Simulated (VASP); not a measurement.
A run of VASP 6.6.1 is set up as follows.

File INCAR:

```
  PREC = Accurate
  ENCUT = 400
  EDIFF = 1E-6
  ISMEAR = 0
  SIGMA = 0.01
  LREAL = F
  LASPH = T
  NELM = 120
  ALGO = Normal
  ISIF = 2
  LWAVE = F
  LCHARG = F
  GGA = PE
  NBANDS = 21
  GGA_COMPAT = F
  NELMDL = -8
```

KPOINTS

```
Automatic mesh
0
Gamma
  1 1 1
```

The input POSCAR:

```
RaH2
1.0
   11.9400000000      0.0000000000      0.0000000000
    0.0000000000     11.2300000000      0.0000000000
    0.0000000000      0.0000000000     15.2300000000
Ra H
2 4
Direct
    0.4999413700      0.5926117500      0.6380512100
    0.4999413700      0.5926117500      0.3620164100
    0.6229983200      0.5989252000      0.5000341400
    0.3768844200      0.5989252000      0.5000341400
    0.4999413700      0.4007123800      0.7045988200
    0.4999413700      0.4007123800      0.2954694700
```

Potentials or basis: VASP PAW PBE potentials, release 64 (Ra_sv, H).

Command:

```console
$ cat potpaw_PBE.64/Ra_sv/POTCAR potpaw_PBE.64/H/POTCAR > POTCAR
$ mpirun -np 1 vasp_gam > vasp.out
```

What does it give for the largest force?

0.119 eV/Å.

Estimate the gap between the frontier levels.

2.37 eV.

Forces on the atoms (eV/Å):
```
Ra   0.000  0.022 -0.117
Ra   0.000  0.022  0.117
H   -0.047 -0.052  0.000
H    0.047 -0.052  0.000
H    0.000  0.031 -0.054
H    0.000  0.031  0.054
```

Caveat: spin-orbit coupling is left out, which moves the levels of the heavy elements.

The PBE single point behind this (6 atoms in its input) took 3.7 min of wall time on one MPI rank of Intel Xeon Platinum 8259CL (Skylake/Cascade Lake). The host was shared with other jobs.
